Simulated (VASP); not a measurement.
Write the native input for VASP 6.6.1 that does the following.

* Task: electric field gradients
* Functional: PBE
* Potentials or basis: VASP PAW PBE potentials, release 64 (Be)
* Cutoff: 520 eV
* k mesh: 13 × 13 × 13
* Occupations: fermi-dirac, width 0.08 eV
* Spin: no spin polarisation
* Dipole correction: no
* Further INCAR settings: ALGO = Normal; EDIFF = 1e-08; NBANDS = 9

The structure of Be lies in POSCAR:

```
Be
1.0
    0.0367270264      2.4668319366      2.4668319366
    2.4668319366      0.0367270264      2.4668319366
    2.4668319366      2.4668319366      0.0367270264
Be
2
Direct
    0.0000000000      0.0000000000      0.0000000000
    0.2500000000      0.2500000000      0.2500000000
```

This cell differs from its parent crystal: equal xy, yz and zx shear strains of +1.5 %.

The input as run:

INCAR

```
SYSTEM = Be
PREC = Accurate
ENCUT = 520
EDIFF = 1E-8
ISMEAR = -1
SIGMA = 0.08
LREAL = .FALSE.
LASPH = .TRUE.
NELM = 120
ALGO = Normal
ISIF = 2
LWAVE = .FALSE.
LCHARG = .FALSE.
GGA = PE
LEFG = .TRUE.
NBANDS = 9
GGA_COMPAT = .FALSE.
```

KPOINTS

```
regular mesh
0
G
  13 13 13
  0 0 0
```

Potentials or basis: VASP PAW PBE potentials, release 64 (Be).

Launch:

```bash
$ cat potpaw_PBE.64/Be/POTCAR > POTCAR
$ mpirun -np 1 vasp_std > vasp.out
```

It gave:

The pressure is 0.0 GPa. The largest force is 0.192 eV/Å and the band gap on the k mesh is zero (bands 2 and 3 overlap by 6.05 eV). The largest electric field gradient by atom is Be +0.15 V/Å².

Caveat: the cell differs from its parent crystal (equal xy, yz and zx shear strains of +1.5 %); without QUAD_EFG the Cq values of the log hold for a quadrupole moment of 1 mb, not for the nuclei.

Run time: 59 s on 1 thread of Intel Xeon 8481C, on a shared host, peak memory 0.19 GiB.
